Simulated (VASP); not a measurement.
A run of VASP 6.6.1:

File INCAR:

```
  PREC = Accurate
  ENCUT = 520
  EDIFF = 1E-8
  ISMEAR = -1
  SIGMA = 0.05
  LREAL = False
  LASPH = True
  NELM = 60
  ALGO = Normal
  ISIF = 2
  LWAVE = False
  LCHARG = False
  GGA = PE
  LEFG = True
  NBANDS = 10
```

KPOINTS

```
regular mesh
0
Gamma
  18 18 18
```

File POSCAR:

```
Cl
1.0
    2.8119661091      0.0000000000      0.0000000000
    0.0000000000      2.8119661091      0.0000000000
    0.0000000000      0.0000000000      2.8119661091
Cl
1
Direct
    0.0000000000      0.0000000000      0.0000000000
```

Potentials or basis: VASP PAW PBE potentials, release 64 (Cl).

Command:

```sh
$ cat potpaw_PBE.64/Cl/POTCAR > POTCAR
$ mpirun -np 1 vasp_std > vasp.out
```

Hardware: 1 thread of Oxide Virtual Turin-like Processor (shared host).

Q: How long does it take, and how much memory?

A: It took 21 s on 1 thread of Oxide Virtual Turin-like Processor, with other jobs on the host, peak memory 0.13 GiB. Counts: scf iterations 12, k points 220.
